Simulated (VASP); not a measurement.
Write the native input for VASP 6.6.1 that does the following.

```
Task                   : single point
Functional             : PBE
Potentials or basis    : VASP PAW PBE potentials, release 64 (Cm, As)
Cutoff                 : 500 eV
k mesh                 : 6 × 3 × 6
Occupations            : fermi-dirac, width 0.02 eV
Spin                   : collinear spin
Starting moments       : [7.49, 7.49, -0.14, -0.14] μB
Hubbard terms          : Cm f U = 3.1 eV
Dipole correction      : no
Further INCAR settings : ALGO = Normal; EDIFF = 1e-06; NBANDS = 35; ISYM = 0
```

The structure of CmAs lies in POSCAR:

```
CmAs
1.0
    0.0000000000      2.9505000000      2.9505000000
    5.9010000000      0.0000000000      5.9010000000
    2.9505000000      2.9505000000      0.0000000000
Cm As
2 2
Direct
    0.5000000000      0.2500000000      0.5000000000
    0.5000000000      0.7500000000      0.5000000000
    0.0000000000      0.0000000000      0.0000000000
    0.0000000000      0.5000000000      0.0000000000
```

The input as run:

INCAR

```
PREC     = Accurate       # precision mode
ENCUT    = 500            # plane-wave cutoff, eV
EDIFF    = 1E-6           # SCF threshold, eV
ISMEAR   = -1             # smearing method
SIGMA    = 0.02           # smearing width, eV
LREAL    = False          # projectors in reciprocal space
LASPH    = True           # aspherical terms in the spheres
NELM     = 200            # most SCF steps
ALGO     = Normal         # electronic algorithm
ISIF     = 2              # what is computed and relaxed
LWAVE    = False          # write WAVECAR
LCHARG   = False          # write CHGCAR
ISPIN    = 2              # spin polarisation
MAGMOM   = 7.49 7.49 -0.14 -0.14 # initial moments
LORBIT   = 11             # projections on sites
LMAXMIX  = 6              # l up to which the mixer works
LDAU     = True           # DFT+U
LDAUTYPE = 2            
LDAUL    = 3 -1           # shell
LDAUU    = 3.1 0          # U, eV
LDAUJ    = 0 0          
LDAUPRINT= 1            
GGA      = PE             # functional
ISYM     = 0            
NBANDS   = 35             # bands
GGA_COMPAT= False
```

KPOINTS

```
Automatic mesh
0
Gamma
  6 3 6
```

Potentials or basis: VASP PAW PBE potentials, release 64 (Cm, As).

Run with:

```console
$ cat potpaw_PBE.64/Cm/POTCAR potpaw_PBE.64/As/POTCAR > POTCAR
$ mpirun -np 1 vasp_std > vasp.out
```

Results of the run:

The pressure is 2.3 GPa, the net moment is 13.94 μB per cell and the site moments are Cm +6.86; As -0.12 μB. The valence electrons inside the program's atomic spheres are Cm 16.14; As 2.88.

Caveat: the magnetic or orbital state may not be the lowest; the U is typed as a test and isn't derived for this compound.

It took 26 min on 1 thread of Intel Xeon 8259CL (shared host), peak memory 0.49 GiB.
